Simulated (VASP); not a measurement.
# C14N (a cell with a defect) in VASP: single point with PBE0

Aim: the single point of C14N (a cell with a defect) with PBE0.

Program: VASP 6.6.1. These are calculated values, not measurements. Logs are shortened: lines on timing, memory, paths and dates and some standing lists are left out, and cuts for length are marked.

### 1 The cell of the first run

The cell holds a defect, 15 atoms: a = 7.108 Å, b = 3.554 Å, c = 3.554 Å, α = 90.00°, β = 90.00°, γ = 90.00°.

### 2 Single point, PBE0, collinear spin

The input, POSCAR:

```
C14N
1.0
    7.1076060000      0.0000000000      0.0000000000
    0.0000000000      3.5538030000      0.0000000000
    0.0000000000      0.0000000000      3.5538030000
C N
14 1
Direct
    0.9927090000      0.0056900000      0.9837810000
    0.4859580000      0.9195790000      0.0431080000
    0.1192900000      0.2454100000      0.2383310000
    0.2490360000      0.4726160000      0.0222390000
    0.7598450000      0.4465650000      0.9825930000
    0.3662340000      0.7755140000      0.2964560000
    0.9042340000      0.7501240000      0.2258190000
    0.2559320000      0.0097290000      0.5028060000
    0.7569620000      0.9595020000      0.5027640000
    0.3670210000      0.2220970000      0.7673550000
    0.8677580000      0.2175250000      0.7188000000
    0.0126460000      0.5348000000      0.5051850000
    0.1292450000      0.6915760000      0.7645310000
    0.6138400000      0.7748390000      0.7849690000
    0.4940780000      0.4742010000      0.4977380000
```

The input, INCAR.step1:

```
SYSTEM = C14N
PREC = Accurate
ENCUT = 520
EDIFF = 1E-5
ISMEAR = 1
SIGMA = 0.05
LREAL = Auto
LASPH = .TRUE.
NELM = 150
ALGO = Normal
ISIF = 2
LWAVE = .TRUE.
LCHARG = .FALSE.
ISPIN = 2
MAGMOM = 0 0.47 0 0 0.47 0.47 0 0 0.47 0.47 0 0 0 0.47 0.47
LORBIT = 11
NBANDS = 48
GGA = PE
```

The input, INCAR.step2:

```
SYSTEM = C14N
PREC = Accurate
ENCUT = 520
EDIFF = 1E-6
ISMEAR = 1
SIGMA = 0.05
LREAL = Auto
LASPH = .TRUE.
NELM = 150
ALGO = Normal
ISIF = 2
LWAVE = .FALSE.
LCHARG = .FALSE.
ISPIN = 2
MAGMOM = 0 0.47 0 0 0.47 0.47 0 0 0.47 0.47 0 0 0 0.47 0.47
LORBIT = 11
GGA = PE
LHFCALC = .TRUE.
AEXX = 0.25
PRECFOCK = Fast
NBANDS = 48
ISTART = 1
```

The input, KPOINTS:

```
Automatic mesh
0
Gamma
  2 2 2
  0.5 0.5 0.5
```

Potentials or basis: VASP PAW PBE potentials, release 64 (C, N).

Command:

```
$ cat potpaw_PBE.64/C/POTCAR potpaw_PBE.64/N/POTCAR > POTCAR
$ cp INCAR.step1 INCAR
$ mpirun -np 1 vasp_std > vasp.out
$ cp INCAR.step2 INCAR
$ mpirun -np 1 vasp_std > vasp.out
```

OUTCAR:

```text
SYSTEM = C14N
   PREC = Accurate
   ENCUT = 520
   EDIFF = 1E-6
   ISMEAR = 1
   LREAL = Auto
   LASPH = .TRUE.
   NELM = 150
   ISIF = 2
   ISPIN = 2
   LORBIT = 11
   GGA = PE
   LHFCALC = .TRUE.
   AEXX = 0.25
   PRECFOCK = Fast
   ISTART = 1

 ion  position               nearest neighbor table
   1  0.993  0.006  0.984-   7 1.40  11 1.50   3 1.53  13 1.67
   2  0.486  0.920  0.043-   6 1.34  14 1.39  10 1.68
   3  0.119  0.245  0.238-   4 1.45   1 1.53   8 1.59  12 1.59
   4  0.249  0.473  0.022-   3 1.45  13 1.47  10 1.52   6 1.67
   5  0.760  0.447  0.983-  11 1.46  14 1.71   7 1.72
   6  0.366  0.776  0.296-   2 1.34   8 1.36  15 1.58   4 1.67
   7  0.904  0.750  0.226-   1 1.40  12 1.47   9 1.62   5 1.72
   8  0.256  0.010  0.503-   6 1.36  10 1.44   3 1.59  13 1.72
   9  0.757  0.960  0.503-  11 1.43  14 1.57   7 1.62
  10  0.367  0.222  0.767-   8 1.44   4 1.52  15 1.59   2 1.68
  11  0.868  0.218  0.719-   9 1.43   5 1.46   1 1.50  12 1.71
  12  0.013  0.535  0.505-  13 1.36   7 1.47   3 1.59  11 1.71
  13  0.129  0.692  0.765-  12 1.36   4 1.47   1 1.67   8 1.72
  14  0.614  0.775  0.785-   2 1.39   9 1.57  15 1.71   5 1.71
  15  0.494  0.474  0.498-   6 1.58  10 1.59  14 1.71

  LATTYP: Found a simple tetragonal cell.
 ALAT       =     3.5538030000
 C/A-ratio  =     2.0000000000

  Lattice vectors:

 A1 = (   0.0000000000,   3.5538030000,   0.0000000000)
 A2 = (   0.0000000000,   0.0000000000,   3.5538030000)
 A3 = (   7.1076060000,   0.0000000000,   0.0000000000)

Analysis of symmetry for initial positions (statically):
=====================================================================
 Subroutine PRICEL returns:
 Original cell was already a primitive cell.

 Routine SETGRP: Setting up the symmetry group for a
 simple tetragonal supercell.

 Subroutine GETGRP returns: Found  1 space group operations
 (whereof  1 operations were pure point group operations)
 out of a pool of 16 trial point group operations.

The static configuration has the point symmetry C_1 .

Analysis of symmetry for dynamics (positions and initial velocities):
=====================================================================
 Subroutine PRICEL returns:
 Original cell was already a primitive cell.

 Routine SETGRP: Setting up the symmetry group for a
 simple tetragonal supercell.

 Subroutine GETGRP returns: Found  1 space group operations
 (whereof  1 operations were pure point group operations)
[... 369 lines left out ...]

 k-point     1 :       0.2500    0.2500    0.2500
  band No.  band energies     occupation
      1     -14.8683      1.00000
      2     -13.2855      1.00000
      3     -10.9113      1.00000
      4     -10.2971      1.00000
      5      -9.8821      1.00000
      6      -9.0925      1.00000
[... 169 lines left out ...]
     41      18.2910      0.00000
     42      19.0477      0.00000
 [bands above 42 left out]

------------------------ aborting loop because EDIFF is reached ----------------------------------------

  FORCE on cell =-STRESS in cart. coord.  units (eV):
  Direction    XX          YY          ZZ          XY          YZ          ZX
  --------------------------------------------------------------------------------------
  -------------------------------------------------------------------------------------
  Total        9.4551183      4.9698036      2.4429250     -0.5991483      5.6958930     -6.0112950
  in kB      168.7592187     88.7032978     43.6024284    -10.6938684    101.6628686   -107.2923064
  external PRESSURE =     100.3549816 kB  Pullay stress =       0.0000000 kB

 VOLUME and BASIS-vectors are now :
 -----------------------------------------------------------------------------
  energy-cutoff  :      520.00
  volume of cell :       89.77
      direct lattice vectors                 reciprocal lattice vectors
     7.107606000  0.000000000  0.000000000     0.140694349  0.000000000  0.000000000
     0.000000000  3.553803000  0.000000000     0.000000000  0.281388698  0.000000000
     0.000000000  0.000000000  3.553803000     0.000000000  0.000000000  0.281388698

 POSITION                                       TOTAL-FORCE (eV/Angst)
 -----------------------------------------------------------------------------------
      7.05578      0.02022      3.49616         4.431674     -1.457044     -0.102653
      3.45400      3.26800      0.15320         1.839061      7.172835     -6.368705
      0.84787      0.87214      0.84698         1.307788     -0.045121      2.993373
      1.77005      1.67958      0.07903        -0.239006      1.395639     -1.327369
      5.40068      1.58700      3.49194         0.570546      5.556436      0.655013
      2.60305      2.75602      1.05355         2.294745     -9.972108     -1.831294
      6.42694      2.66579      0.80252        -8.887975     -3.087091      3.463372
      1.81906      0.03457      1.78687        -5.750670     -1.074687      2.744871
      5.38019      3.40988      1.78672        -0.531777     -0.173426     -1.026562
      2.60864      0.78929      2.72703         3.477880      2.834522      1.727818
      6.16768      0.77304      2.55447         1.054104      3.415682      1.247010
      0.08988      1.90057      1.79533        -2.648141     -8.404639     -4.224818
      0.91862      2.45772      2.71699         1.595347      8.879153      0.791497
      4.36293      2.75363      2.78963         3.361630     -7.789148     -2.601740
      3.51171      1.68522      1.76886        -1.875207      2.748995      3.860187
 -----------------------------------------------------------------------------------
    total drift:                               -0.011171     -0.007063     -0.025372

  FREE ENERGIE OF THE ION-ELECTRON SYSTEM (eV)
  ---------------------------------------------------
  free  energy   TOTEN  =      -152.1239226171 eV

  energy  without entropy=     -152.1242849864  energy(sigma->0) =     -152.12404341

 total charge

# of ion       s       p       d       tot
------------------------------------------
    1        0.855   1.781   0.000   2.636
    2        0.884   1.758   0.000   2.642
    3        0.843   1.757   0.000   2.600
    4        0.849   1.780   0.000   2.629
    5        0.864   1.498   0.000   2.362
    6        0.875   1.829   0.000   2.704
    7        0.847   1.744   0.000   2.591
    8        0.861   1.824   0.000   2.685
    9        0.849   1.599   0.000   2.448
   10        0.833   1.676   0.000   2.509
   11        0.850   1.788   0.000   2.638
   12        0.862   1.785   0.000   2.646
   13        0.860   1.778   0.000   2.638
   14        0.838   1.597   0.000   2.435
   15        1.283   2.396   0.000   3.679
--------------------------------------------------
tot         13.253  26.588   0.000  39.842

 magnetization (x)

# of ion       s       p       d       tot
------------------------------------------
    1       -0.001  -0.001   0.000  -0.002
    2        0.028   0.287   0.000   0.315
    3        0.001   0.000   0.000   0.001
    4        0.010   0.052   0.000   0.063
    5        0.061   0.298   0.000   0.359
    6       -0.004  -0.026   0.000  -0.030
    7       -0.000   0.000   0.000  -0.000
    8        0.002   0.020   0.000   0.021
    9       -0.018  -0.190   0.000  -0.208
   10       -0.004  -0.017   0.000  -0.020
   11        0.001   0.008   0.000   0.010
   12        0.004   0.021   0.000   0.025
   13       -0.002  -0.006   0.000  -0.007
   14       -0.004  -0.022   0.000  -0.026
   15        0.005   0.144   0.000   0.149
--------------------------------------------------
tot          0.079   0.570   0.000   0.650
```

OUTCAR.step1:

```text
SYSTEM = C14N
   PREC = Accurate
   ENCUT = 520
   EDIFF = 1E-5
   ISMEAR = 1
   LREAL = Auto
   LASPH = .TRUE.
   NELM = 150
   ISIF = 2
   ISPIN = 2
   LORBIT = 11
   GGA = PE
[... 666 lines left out ...]
    1        0.004   0.012   0.000   0.016
    2        0.013   0.117   0.000   0.130
    3        0.005   0.014   0.000   0.019
    4        0.004   0.022   0.000   0.026
    5        0.052   0.221   0.000   0.273
    6       -0.000  -0.003   0.000  -0.003
    7       -0.001   0.001   0.000  -0.000
    8        0.001   0.009   0.000   0.010
    9        0.016   0.075   0.000   0.091
   10        0.000   0.000   0.000   0.001
   11       -0.001   0.005   0.000   0.004
   12        0.006   0.023   0.000   0.029
   13       -0.001  -0.002   0.000  -0.002
   14       -0.002  -0.014   0.000  -0.016
   15        0.001   0.050   0.000   0.051
--------------------------------------------------
tot          0.098   0.531   0.000   0.628
```

OSZICAR.step1:

```text
N       E                     dE             d eps       ncg     rms          rms(c)
DAV:   1     0.167958418292E+03    0.16796E+03   -0.32088E+04   768   0.124E+03
DAV:   2    -0.113275662063E+03   -0.28123E+03   -0.26451E+03   960   0.251E+02
DAV:   3    -0.127070745545E+03   -0.13795E+02   -0.13624E+02   968   0.503E+01
DAV:   4    -0.127263226327E+03   -0.19248E+00   -0.19196E+00   984   0.616E+00
DAV:   5    -0.127266481196E+03   -0.32549E-02   -0.32539E-02   976   0.758E-01    0.165E+01
DAV:   6    -0.123752901500E+03    0.35136E+01   -0.35584E+00   936   0.890E+00    0.941E+00
DAV:   7    -0.122635562893E+03    0.11173E+01   -0.34030E+00   912   0.808E+00    0.316E+00
DAV:   8    -0.122701032701E+03   -0.65470E-01   -0.26927E-01   960   0.254E+00    0.156E+00
DAV:   9    -0.122705653363E+03   -0.46207E-02   -0.26461E-02   960   0.841E-01    0.646E-01
DAV:  10    -0.122706195897E+03   -0.54253E-03   -0.46343E-03   928   0.347E-01    0.194E-01
DAV:  11    -0.122706327766E+03   -0.13187E-03   -0.80569E-04   960   0.149E-01    0.581E-02
DAV:  12    -0.122706395142E+03   -0.67376E-04   -0.18554E-04   944   0.656E-02    0.280E-02
DAV:  13    -0.122706413376E+03   -0.18235E-04   -0.20391E-05   608   0.257E-02    0.147E-02
DAV:  14    -0.122706422132E+03   -0.87556E-05   -0.87471E-06   576   0.158E-02
   1 F= -.12270642E+03 E0= -.12270660E+03  d E =0.525214E-03  mag=     1.0040
```

It took 27 min on 1 thread of Intel Xeon (Emerald Rapids), shared host; peak memory 0.25 GiB.

Results:

* Free energy: -152.1239 eV
* Pressure: 10.0 GPa
* Largest force: 10.395 eV/Å
* Band gap on the k mesh: 2.14 eV
* Net moment: 1.00 μB per cell
* Site moments: C -0.00, +0.32, +0.00, +0.06, +0.36, -0.03, +0.02, -0.21, -0.02, +0.01, +0.03, -0.01 (each value once); N +0.15 μB
* Valence electrons inside the program's atomic spheres: C 2.64, 2.60, 2.63, 2.36, 2.70, 2.59, 2.69, 2.45, 2.51, 2.65, 2.44 (each value once); N 3.68

Forces on the atoms (eV/Å):
```
C    4.432 -1.457 -0.103
C    1.839  7.173 -6.369
C    1.308 -0.045  2.993
C   -0.239  1.396 -1.327
C    0.571  5.556  0.655
C    2.295 -9.972 -1.831
C   -8.888 -3.087  3.463
C   -5.751 -1.075  2.745
C   -0.532 -0.173 -1.027
C    3.478  2.835  1.728
C    1.054  3.416  1.247
C   -2.648 -8.405 -4.225
C    1.595  8.879  0.791
C    3.362 -7.789 -2.602
N   -1.875  2.749  3.860
```

Levels at points of the mesh, in eV from the valence-band top:
Spin up:
```
           k point  band 27  band 28  band 29  band 30  band 31  band 32  band 33  band 34  band 35  band 36
(0.25, 0.25, 0.25)    -4.24    -3.84    -2.54    -2.07    -0.63     3.60     5.35     6.02     6.36     6.92
```
Spin down:
| k point | band 27 | band 28 | band 29 | band 30 | band 31 | band 32 | band 33 | band 34 |
| --- | --- | --- | --- | --- | --- | --- | --- | --- |
| (0.25, 0.25, 0.25) | -3.97 | -3.27 | -2.37 | -1.36 | 2.14 | 4.06 | 5.44 | 6.10 |

Caveat: the k points lie up to 0.88 Å⁻¹ apart; the PAW data sets were made with another functional, which shifts forces and pressure a little.
